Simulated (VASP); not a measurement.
A run of VASP 6.6.1 is set up as follows.

INCAR

```
SYSTEM = CdIr
ALGO     = Fast           ! electronic algorithm
EDIFF    = 1E-6           ! SCF threshold, eV
ENCUT    = 520            ! plane-wave cutoff, eV
GGA      = PE             ! functional
ISIF     = 2              ! what is computed and relaxed
ISMEAR   = -1             ! smearing method
LASPH    = .True.         ! aspherical terms in the spheres
LCHARG   = .False.        ! write CHGCAR
LREAL    = .False.        ! projectors in reciprocal space
LWAVE    = .False.        ! write WAVECAR
NBANDS   = 18             ! bands
NELM     = 60             ! most SCF steps
PREC     = Accurate       ! precision mode
SIGMA    = 0.05           ! smearing width, eV
```

The input KPOINTS:

```
k-points
0
Gamma
  8 8 8
  0 0 0
```

File POSCAR:

```
CdIr
1.0
    3.2839089500      0.0000000000      0.0000000000
    0.0000000000      3.2839089500      0.0000000000
    0.0000000000      0.0000000000      3.3861751100
Cd Ir
1 1
Direct
   -0.0092900000      0.0001120000      0.7417040000
    0.5098100000      0.5029490000      0.0286240000
```

Potentials or basis: VASP PAW PBE potentials, release 64 (Cd, Ir).

Command:

```console
$ cat potpaw_PBE.64/Cd/POTCAR potpaw_PBE.64/Ir/POTCAR > POTCAR
$ mpirun -np 1 vasp_std > vasp.out
```

**Question.** What does it give for the pressure?

**Answer.** 18.0 GPa.

**Question.** Predict the band gap on the k mesh.

**Answer.** Zero (an odd number of electrons rules out a gap without spin polarisation).

Forces on the atoms (eV/Å):
```
Cd   1.092  0.165 -3.657
Ir  -1.092 -0.165  3.657
```

Caveat: the cell differs from its parent crystal (atoms moved at random); the cell stands under pressure; spin-orbit coupling is left out, which moves the levels of the heavy elements; forces of over 1 eV/Å act on the atoms, so gaps and moduli don't describe the material at rest.

Cost: the PBE single point behind this (2 atoms in its input) took 1.8 min on one MPI rank of Intel Xeon Platinum 8259CL (Skylake/Cascade Lake). The host was shared with other jobs, which can slow a run.
